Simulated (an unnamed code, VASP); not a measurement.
**BeZn2O3 in VASP and in the unnamed code**

```
Be Zn O
1.0
     4.64335   -2.67444    0.00000
     4.64335    2.67444    0.00000
     0.00000    0.00000    4.92141
Be Zn O
2 4 6
Direct
  0.84433 0.15567 0.99822
  0.15567 0.84433 0.49822
  0.48394 0.83564 0.00030
  0.83564 0.48394 0.50030
  0.51606 0.16436 0.50030
  0.16436 0.51606 0.00030
  0.83334 0.45929 0.09262
  0.54071 0.16666 0.09262
  0.12078 0.87922 0.15674
  0.45929 0.83334 0.59262
  0.16666 0.54071 0.59262
  0.87922 0.12078 0.65674
```

Alike in both runs: task relaxation of cell and atoms; functional PBE; k mesh 6 × 6 × 6; occupations gaussian, width 0.02 eV; no spin polarisation.

|  | VASP | unnamed code |
| --- | --- | --- |
| version | VASP 6.6.1 | unnamed code |
| potentials or method | VASP PAW PBE potentials, release 64 (Be, Zn, O) | scalar-relativistic, plane waves, PAW |
| plane-wave cutoff (eV) | 600 | 420 |
| valence electrons in the cell | 88 | 88 |

VASP gave:

```
gap on the k mesh at the Fermi level, each at its own relaxed structure (eV)  : 2.05
relaxed volume (Å³/atom)                                                      : 10.24
relaxed length of the cell vector where the two differ most in proportion (Å) : 5.367
```

Question: Which values does the unnamed code return?

Answer: gap on the k mesh at the Fermi level, each at its own relaxed structure (eV): 2.07; relaxed volume (Å³/atom): 10.20; relaxed length of the cell vector where the two differ most in proportion (Å): 5.359.

Cost of the runs:

|  | VASP | unnamed code |
| --- | --- | --- |
| wall time | not given | 142 s |
| run on | 1 core | 1 thread |
| processor | Intel Xeon 6975P-C (Granite Rapids) | Arm Neoverse V2 |
| launch command | `mpirun -np 1 vasp_std > vasp.out` | `dft run input.yaml --threads 1 --pin off --max-ram 2560MiB --backend cpu --events-out ev --progress --plain --runs-dir out` |

Each run was timed once on a shared host, so it is rough. The unnamed code's time covers its whole relaxation, of 4 steps. The unnamed code was a development build.
